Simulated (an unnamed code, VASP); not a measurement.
# One calculation of P, two programs

```
CELL_PARAMETERS angstrom
3.33363 0.00000 0.00000
0.00000 35.39787 0.00000
0.00000 0.00000 4.43691
ATOMIC_POSITIONS crystal
P 0.00000 0.96969 0.58262
P 0.00000 0.03031 0.41738
P 0.50000 0.03031 0.08262
P 0.50000 0.96969 0.91738
```

Change from the starting cell: strain +0.0150 x Voigt [1, 1, 0, 0, 0, 0], atoms carried along.

Alike in both runs: task single point; functional PBEsol; k mesh 8 × 1 × 6; occupations gaussian, width 0.05 eV; no spin polarisation.

```csv
,VASP,unnamed code
version,VASP 6.6.1,unnamed code
potentials or method,"VASP PAW PBE potentials, release 64 (P)","scalar-relativistic, plane waves, PAW"
plane-wave cutoff (eV),520,420
valence electrons in the cell,20,20
```

```tsv
	VASP	unnamed code	unnamed code less VASP
gap on the k mesh at the Fermi level (eV)	0.66	0.64	-0.015
least direct gap on the mesh (eV)	0.66	0.64	-0.015
rms of the force components (eV/Å)	0.164	0.154	-0.0101
```

VASP's potentials were made for PBE, not for PBEsol. Atom by atom the forces differ by 0.012 eV/Å (rms over components).

How long it took:

- unnamed code: 6.7 s of wall time on 1 thread of an Intel Xeon Platinum 8488C (Sapphire Rapids), started by `dft run input.yaml --threads 1 --pin off --max-ram 2560MiB --backend cpu --events-out ev --progress --plain --runs-dir out`.

Each time is that of a single run on a shared host, so it is rough. A run may also have computed things that aren't shown. The unnamed code was a development build.
